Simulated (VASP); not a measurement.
# HfSiO4 (I4_1/amd) in VASP: single point with PBE

Aim: the single point of HfSiO4 with PBE.

Program: VASP 6.6.1. These are calculated values, not measurements. Logs are shortened: lines on timing, memory, paths and dates and some standing lists are left out, and cuts for length are marked.

### Step 1. The cell of the first run

Symmetry: I4_1/amd, No. 141, tetragonal system. Conventional cell: a = 6.647 Å, b = 6.647 Å, c = 6.015 Å, α = 90.00°, β = 90.00°, γ = 90.00°. Within 2.8 Å of Hf (site symmetry -4m2) lie 8 O at 2.14 to 2.28 Å. Within 2.2 Å of Si (site symmetry -4m2) lie 4 O at 1.64 Å. O (site symmetry m) has 1 Si at 1.64 Å and 2 Hf at 2.14 to 2.28 Å within 2.3 Å.

### Step 2. Single point, PBE

INCAR reads:

```
SYSTEM = HfSiO4
PREC = Accurate
ENCUT = 600
EDIFF = 1E-6
ISMEAR = -1
SIGMA = 0.01
LREAL = .False.
LASPH = .True.
NELM = 120
ALGO = Normal
ISIF = 2
LWAVE = .False.
LCHARG = .True.
GGA = PE
LELF = .True.
LVHAR = .True.
NBANDS = 94
GGA_COMPAT = .False.
```

KPOINTS reads:

```
Automatic mesh
0
Gamma
  1 1 1
  0.25 0.25 0.25
```

POSCAR reads:

```
HfSiO4
1.0
    6.6465279200      0.0000000000      0.0000000000
    0.0000000000      6.6465279200      0.0000000000
    0.0000000000      0.0000000000      6.0147349600
Hf Si O
4 4 16
Direct
    0.0000000000      0.0000000000      0.0000000000
    0.5000000000      0.5000000000      0.5000000000
    0.0000000000      0.5000000000      0.2500000000
    0.5000000000      0.0000000000      0.7500000000
    0.0000000000      0.5000000000      0.7500000000
    0.5000000000      0.0000000000      0.2500000000
    0.0000000000      0.0000000000      0.5000000000
    0.5000000000      0.5000000000      0.0000000000
    0.0000000000      0.8158195100      0.3189105000
    0.5000000000      0.3158195100      0.8189105000
    0.1841804900      0.5000000000      0.5689105000
    0.6841804900      0.0000000000      0.0689105000
    0.3158195100      0.0000000000      0.0689105000
    0.8158195100      0.5000000000      0.5689105000
    0.0000000000      0.1841804900      0.3189105000
    0.5000000000      0.6841804900      0.8189105000
    0.3158195100      0.5000000000      0.1810895000
    0.8158195100      0.0000000000      0.6810895000
    0.0000000000      0.6841804900      0.9310895000
    0.5000000000      0.1841804900      0.4310895000
    0.0000000000      0.3158195100      0.9310895000
    0.5000000000      0.8158195100      0.4310895000
    0.1841804900      0.0000000000      0.6810895000
    0.6841804900      0.5000000000      0.1810895000
```

Potentials or basis: VASP PAW PBE potentials, release 64 (Hf_pv, Si, O).

On the command line:

```
> cat potpaw_PBE.64/Hf_pv/POTCAR potpaw_PBE.64/Si/POTCAR potpaw_PBE.64/O/POTCAR > POTCAR
> mpirun -np 1 vasp_std > vasp.out
```

OUTCAR:

```text
SYSTEM = HfSiO4
   PREC = Accurate
   ENCUT = 600
   EDIFF = 1E-6
   ISMEAR = -1
   LREAL = .False.
   LASPH = .True.
   NELM = 120
   ISIF = 2
   GGA = PE

 ion  position               nearest neighbor table
   1  0.000  0.000  0.000-  12 2.14  13 2.14  19 2.14  21 2.14  18 2.28   9 2.28  15 2.28  23 2.28
                             7 3.01   7 3.01   3 3.65   4 3.65   3 3.65   4 3.65
   2  0.500  0.500  0.500-  11 2.14  14 2.14  20 2.14  22 2.14  17 2.28  10 2.28  16 2.28  24 2.28
                             8 3.01   8 3.01   3 3.65   4 3.65   4 3.65   3 3.65
   3  0.000  0.500  0.250-   9 2.14  15 2.14  17 2.14  24 2.14  14 2.28  19 2.28  21 2.28  11 2.28
                             5 3.01   5 3.01   1 3.65   2 3.65   1 3.65   2 3.65
   4  0.500  0.000  0.750-  10 2.14  16 2.14  18 2.14  23 2.14  13 2.28  20 2.28  22 2.28  12 2.28
                             6 3.01   6 3.01   1 3.65   2 3.65   2 3.65   1 3.65
   5  0.000  0.500  0.750-  11 1.64  14 1.64  19 1.64  21 1.64   3 3.01   3 3.01
   6  0.500  0.000  0.250-  12 1.64  13 1.64  20 1.64  22 1.64   4 3.01   4 3.01
   7  0.000  0.000  0.500-   9 1.64  15 1.64  18 1.64  23 1.64   1 3.01   1 3.01
   8  0.500  0.500  0.000-  10 1.64  16 1.64  17 1.64  24 1.64   2 3.01   2 3.01
   9  0.000  0.816  0.319-   7 1.64   3 2.14   1 2.28
  10  0.500  0.316  0.819-   8 1.64   4 2.14   2 2.28
  11  0.184  0.500  0.569-   5 1.64   2 2.14   3 2.28
  12  0.684  0.000  0.069-   6 1.64   1 2.14   4 2.28
  13  0.316  0.000  0.069-   6 1.64   1 2.14   4 2.28
  14  0.816  0.500  0.569-   5 1.64   2 2.14   3 2.28
[... 8 lines left out ...]
  23  0.184  0.000  0.681-   7 1.64   4 2.14   1 2.28
  24  0.684  0.500  0.181-   8 1.64   3 2.14   2 2.28

  LATTYP: Found a simple tetragonal cell.
 ALAT       =     6.6465279200
 C/A-ratio  =     0.9049439094

  Lattice vectors:

 A1 = (   6.6465279200,   0.0000000000,   0.0000000000)
 A2 = (   0.0000000000,   6.6465279200,   0.0000000000)
 A3 = (   0.0000000000,   0.0000000000,   6.0147349600)

Analysis of symmetry for initial positions (statically):
=====================================================================
 Subroutine PRICEL returns following result:

  LATTYP: Found a body centered tetragonal cell.
 ALAT       =     6.6465279200
 C/A-ratio  =     0.9049439094

  Lattice vectors:

 A1 = (  -3.3232639600,  -3.3232639600,  -3.0073674800)
 A2 = (   3.3232639600,   3.3232639600,  -3.0073674800)
 A3 = (   3.3232639600,  -3.3232639600,   3.0073674800)

   2 primitive cells build up your supercell.

 Routine SETGRP: Setting up the symmetry group for a
 simple tetragonal supercell.

 Subroutine GETGRP returns: Found 16 space group operations
 (whereof  8 operations were pure point group operations)
 out of a pool of 16 trial point group operations.

The static configuration has the point symmetry D_2d.
 The point group associated with its full space group is D_4h.

Analysis of symmetry for dynamics (positions and initial velocities):
=====================================================================
 Subroutine PRICEL returns following result:

  LATTYP: Found a body centered tetragonal cell.
 ALAT       =     6.6465279200
 C/A-ratio  =     0.9049439094

  Lattice vectors:

 A1 = (  -3.3232639600,  -3.3232639600,  -3.0073674800)
 A2 = (   3.3232639600,   3.3232639600,  -3.0073674800)
 A3 = (   3.3232639600,  -3.3232639600,   3.0073674800)

   2 primitive cells build up your supercell.

 Routine SETGRP: Setting up the symmetry group for a
 simple tetragonal supercell.

 Subroutine GETGRP returns: Found 16 space group operations
 (whereof  8 operations were pure point group operations)
 out of a pool of 16 trial point group operations.

The dynamic configuration has the point symmetry D_2d.
 The point group associated with its full space group is D_4h.

 Subroutine INISYM returns: Found 16 space group operations
 (whereof  8 operations are pure point group operations),
 and found     2 'primitive' translations

----------------------------------------------------------------------------------------

                                     Primitive cell

  volume of cell :     132.8545

  direct lattice vectors                    reciprocal lattice vectors
    -3.323263960 -3.323263960 -3.007367480     0.000000000 -0.150454495 -0.166258365
     3.323263960  3.323263960 -3.007367480     0.150454495  0.000000000 -0.166258365
     3.323263960 -3.323263960  3.007367480     0.150454495 -0.150454495  0.000000000

  length of vectors
     5.579643882  5.579643882  5.579643882     0.224228452  0.224228452  0.212774787

  position of ions in fractional coordinates (direct lattice)
     0.000000000  0.000000000  0.000000000
     0.250000000  0.750000000  0.500000000
     0.750000000  0.250000000  0.500000000
     0.500000000  0.500000000  0.000000000
     0.865269990  0.681089500  0.184180490
     0.931089500  0.615269990  0.684180490
     0.931089500  0.246909010  0.315819510
     0.496909010  0.681089500  0.815819510
     0.318910500  0.134730010  0.815819510
     0.384730010  0.068910500  0.315819510
     0.753090990  0.068910500  0.684180490
     0.318910500  0.503090990  0.184180490

  ion indices of the primitive-cell ions
   primitive index   ion index
                 1           1
                 2           3
                 3           5
                 4           7
                 5           9
                 6          12
                 7          13
                 8          15
                 9          18
                10          19
                11          21
                12          23

----------------------------------------------------------------------------------------

 KPOINTS: Automatic mesh

Automatic generation of k-mesh.
 Grid dimensions read from file:
 generate k-points for:    1    1    1

 Generating k-lattice:

  Cartesian coordinates                     Fractional coordinates (reciprocal lattice)
     0.150454495  0.000000000  0.000000000     1.000000000  0.000000000  0.000000000
     0.000000000  0.150454495  0.000000000     0.000000000  1.000000000  0.000000000
     0.000000000  0.000000000  0.166258365     0.000000000  0.000000000  1.000000000

  Length of vectors
     0.150454495  0.150454495  0.166258365

  Shift w.r.t. Gamma in fractional coordinates (k-lattice)
     0.250000000  0.250000000  0.250000000

 Subroutine IBZKPT returns following result:
 ===========================================

 Found      1 irreducible k-points:

 Following reciprocal coordinates:
            Coordinates               Weight
  0.250000  0.250000  0.250000      8.000000
   k-points           NKPTS =      1   k-points in BZ     NKDIM =      1   number of bands    NBANDS=     94
   number of dos      NEDOS =    301   number of ions     NIONS =     24
   total plane-waves  NPLWV = 139968
   dimension x,y,z NGX =    54 NGY =   54 NGZ =   48
   dimension x,y,z NGXF=   108 NGYF=  108 NGZF=   96
   ions per type =               4   4  16
   NGX,Y,Z   is equivalent  to a cutoff of  13.51, 13.51, 13.27 a.u.
   NGXF,Y,Z  is equivalent  to a cutoff of  27.01, 27.01, 26.53 a.u.
 SYSTEM =  HfSiO4
   PREC   = accura    normal or accurate (medium, high low for compatibility)
   ISTART =      0    job   : 0-new  1-cont  2-samecut
   ICHARG =      2    charge: 1-file 2-atom 10-const
   ISPIN  =      1    spin polarized calculation?
   LNONCOLLINEAR =      F non collinear calculations
   LSORBIT =      F    spin-orbit coupling
   LASPH  =      T    aspherical Exc in radial PAW
   ENCUT  =  600.0 eV  44.10 Ry    6.64 a.u.  13.27 13.27 12.01*2*pi/ulx,y,z
   NELM   =    120;   NELMIN=  2; NELMDL= -5     # of ELM steps
   EDIFF  = 0.1E-05   stopping-criterion for ELM
   LREAL  =      F    real-space projection
   EDIFFG = 0.1E-04   stopping-criterion for IOM
   NSW    =      0    number of steps for IOM
   IBRION =     -1    ionic relax: 0-MD 1-quasi-New 2-CG
   NFREE  =      0    steps in history (QN), initial steepest desc. (CG)
   ISIF   =      2    stress and relaxation
   ISYM   =      2    0-nonsym 1-usesym 2-fastsym
   POTIM  = 0.5000    time-step for ionic-motion
   TEBEG  =    0.0;   TEEND  =   0.0 temperature during run
   PSTRESS=    0.0 pullay stress
   NELECT =     152.0000    total number of electrons
   NUPDOWN=      -1.0000    fix difference up-down
   EMIN   =  10.00;   EMAX   =-10.00  energy-range for DOS
   EFERMI =   0.00;   METHOD = LEGACY
   ISMEAR =    -1;   SIGMA  =   0.01  broadening in eV -4-tet -1-fermi 0-gaus
   EFERMI_NEDOS =   21; number of points for ismear=-14 and -15
   IALGO  =     38    algorithm
   IMIX   =      4    mixing-type and parameters
     AMIX     =   0.40;   BMIX     =  1.00
     AMIX_MAG =   1.60;   BMIX_MAG =  1.00
  volume/ion in A,a.u.               =      11.07        74.71
  Fermi-wavevector in a.u.,A,eV,Ry     =   1.359004  2.568145 25.128478  1.846891
  Thomas-Fermi vector in A             =   2.485789
   LORBIT       =      0    0 simple, 1 ext, 2 COOP (PROOUT), +10 PAW based schemes
   GGA     = PE    functional components
   LHFCALC =     F    Hartree Fock is set to
   AEXX    =    0.0000 exact exchange contribution
   IVDW    =     0    specifies the selected vdW correction
   LEPSILON=     F    determine dielectric tensor
   LRPA    =     F    only Hartree local field effects (RPA)
 non-spin polarized calculation
  energy-cutoff  :      600.00
  volume of cell :      265.71
 maximum number of plane-waves:      8858
 NGX is ok and might be reduce to    54
   NGX = 27   NGY = 27   NGZ = 25

 number of electron     151.9999913 magnetization

 Free energy of the ion-electron system (eV)
  ---------------------------------------------------
  ext. energy  EPLUGINS =         0.00000000
  ---------------------------------------------------
  free energy    TOTEN  =      -217.41321467 eV

  energy without entropy =     -217.41321467  energy(sigma->0) =     -217.41321467

 E-fermi :   3.1321     XC(G=0): -10.9374

 val. band max:        2.8474137085   @ k =   0.2500   0.2500   0.2500
 cond. band min:       8.4492718734   @ k =   0.2500   0.2500   0.2500
 fundamental gap:      5.6018581649
 Fermi energy:         3.1321159626

 k-point     1 :       0.2500    0.2500    0.2500
  band No.  band energies     occupation
      1     -26.4239      2.00000
      2     -26.4236      2.00000
      3     -26.4104      2.00000
      4     -26.3957      2.00000
      5     -26.3697      2.00000
      6     -26.3559      2.00000
[... 80 lines left out ...]
     87       9.9557      0.00000
     88      10.1550      0.00000
 [bands above 88 left out]

------------------------ aborting loop because EDIFF is reached ----------------------------------------

  FORCE on cell =-STRESS in cart. coord.  units (eV):
  Direction    XX          YY          ZZ          XY          YZ          ZX
  --------------------------------------------------------------------------------------
  -------------------------------------------------------------------------------------
  Total       -3.3603779     -3.3603779     -3.0004271      0.0000000      0.0000000      0.0000000
  in kB      -20.2624772    -20.2624772    -18.0920385      0.0000000      0.0000000      0.0000000
  external PRESSURE =     -19.5389976 kB  Pullay stress =       0.0000000 kB

 VOLUME and BASIS-vectors are now :
 -----------------------------------------------------------------------------
  energy-cutoff  :      600.00
  volume of cell :      265.71
      direct lattice vectors                 reciprocal lattice vectors
     6.646527920  0.000000000  0.000000000     0.150454495  0.000000000  0.000000000
     0.000000000  6.646527920  0.000000000     0.000000000  0.150454495  0.000000000
     0.000000000  0.000000000  6.014734960     0.000000000  0.000000000  0.166258365

 POSITION                                       TOTAL-FORCE (eV/Angst)
 -----------------------------------------------------------------------------------
      0.00000      0.00000      0.00000        -0.000000      0.000000      0.000000
      3.32326      3.32326      3.00737        -0.000000      0.000000     -0.000000
      0.00000      3.32326      1.50368        -0.000000      0.000000      0.000000
      3.32326      0.00000      4.51105        -0.000000      0.000000      0.000000
      0.00000      3.32326      4.51105        -0.000000      0.000000      0.000000
      3.32326      0.00000      1.50368        -0.000000      0.000000      0.000000
[... 16 lines left out ...]
      1.22416      0.00000      4.09657         0.118834      0.000000      0.147185
      4.54742      3.32326      1.08921         0.118834      0.000000      0.147185
 -----------------------------------------------------------------------------------
    total drift:                                0.000000      0.000000      0.000000

  FREE ENERGIE OF THE ION-ELECTRON SYSTEM (eV)
  ---------------------------------------------------
  free  energy   TOTEN  =      -217.4132146700 eV

  energy  without entropy=     -217.4132146700  energy(sigma->0) =     -217.41321467
```

Run time: 93 s. Hardware: 1 thread of Intel Xeon (Emerald Rapids), shared host; peak memory 0.38 GiB.

What came out:

```yaml
Free_energy: -217.4132 eV
Pressure: -2.0 GPa
Largest_force: 0.189 eV/Å
```

Forces in eV/Å, atoms in the order of the input:
```
Hf   0.000  0.000  0.000
Hf   0.000  0.000  0.000
Hf   0.000  0.000  0.000
Hf   0.000  0.000  0.000
Si   0.000  0.000  0.000
Si   0.000  0.000  0.000
Si   0.000  0.000  0.000
Si   0.000  0.000  0.000
O    0.000 -0.119 -0.147
O    0.000 -0.119 -0.147
O    0.119  0.000 -0.147
O    0.119  0.000 -0.147
O   -0.119  0.000 -0.147
O   -0.119  0.000 -0.147
O    0.000  0.119 -0.147
O    0.000  0.119 -0.147
O   -0.119  0.000  0.147
O   -0.119  0.000  0.147
O    0.000  0.119  0.147
O    0.000  0.119  0.147
O    0.000 -0.119  0.147
O    0.000 -0.119  0.147
O    0.119  0.000  0.147
O    0.119  0.000  0.147
```

Caveat: the k points lie up to 1.04 Å⁻¹ apart, too coarse for converged energies, forces and pressures; spin-orbit coupling is left out, which moves the levels of the heavy elements.
